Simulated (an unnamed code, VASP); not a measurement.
Two plane-wave programs on NaLu

Contents of INCAR:

```
SYSTEM = NaLu
PREC = Accurate
ENCUT = 600
EDIFF = 1E-6
ISMEAR = 0
SIGMA = 0.1
LREAL = .FALSE.
LASPH = .TRUE.
NELM = 80
ALGO = Fast
ISIF = 3
LWAVE = .FALSE.
LCHARG = .FALSE.
GGA = PE
IBRION = 2
NSW = 100
EDIFFG = -0.01
```

KPOINTS

```
regular mesh
0
G
  14 14 14
  0 0 0
```

POSCAR

```
NaLu
1.0
    3.9258643133      0.0000000000      0.0000000000
    0.0000000000      3.9258643133      0.0000000000
    0.0000000000      0.0000000000      3.9258643133
Na Lu
1 1
Direct
    0.0000000000      0.0000000000      0.0000000000
    0.5000000000      0.5000000000      0.5000000000
```

Input for the unnamed code:

```yaml
crystal:
  lattice:
    - [3.9258643133, 0.0, 0.0]
    - [0.0, 3.9258643133, 0.0]
    - [0.0, 0.0, 3.9258643133]
  atoms:
    - { symbol: Na, position: [0.0, 0.0, 0.0] }
    - { symbol: Lu, position: [0.5, 0.5, 0.5] }
basis:
  ecutwfc: 420
kpoints:
  mp_grid: { grid: [14, 14, 14] }
hamiltonian:
  xc: pbe
scf:
  occupations: { method: gaussian, width: 0.1 }
output:
  forces: true
  stress: true
  eigenvalues: true
  write_density: true
  write_potential: true
  elf: true
  volumetric_format: npy
relax:
  adjacent_minimum: "off"
  f_tol: 0.01
  max_steps: 80
  cell: { stress_tol: 0.05 }
```

Change from the starting cell: species swapped into the SrTl type (Pm-3m, No. 221).

Alike in both runs: task relaxation of cell and atoms; functional PBE; k mesh 14 × 14 × 14; occupations gaussian, width 0.1 eV; no spin polarisation.

|  | VASP | unnamed code |
| --- | --- | --- |
| version | VASP 6.6.1 | unnamed code |
| potentials or method | VASP PAW PBE potentials, release 64 (Na_pv, Lu) | scalar-relativistic, plane waves, PAW |
| plane-wave cutoff (eV) | 600 | 420 |
| valence electrons in the cell | 32 | 34 |

```tsv
	VASP	unnamed code	unnamed code less VASP
gap on the k mesh at the Fermi level, each at its own relaxed structure (eV)	none	none	-
relaxed volume (Å³/atom)	30.57	30.63	+0.059
relaxed length of the cell vector where the two differ most in proportion (Å)	3.939	3.942	+0.0025
```

A gap of «none» marks a metal or a gap that the smearing closes. VASP's potentials hold 32 valence electrons a cell and the unnamed code's 34, so a difference there can come from the potentials and not from the codes.

Spin-orbit coupling is off throughout.

Time and hardware:

- unnamed code: 57 s of wall time on 1 thread of an AMD EPYC 7R43 (Zen 3), started by `dft run input.yaml --threads 1 --pin off --max-ram 2048MiB --backend cpu --events-out ev --progress --plain --runs-dir out`.

Each time is that of a single run on a shared host, so it is rough. The unnamed code's time covers its whole relaxation, of 4 steps. The unnamed code was a development build. These times show the scale of the cost.
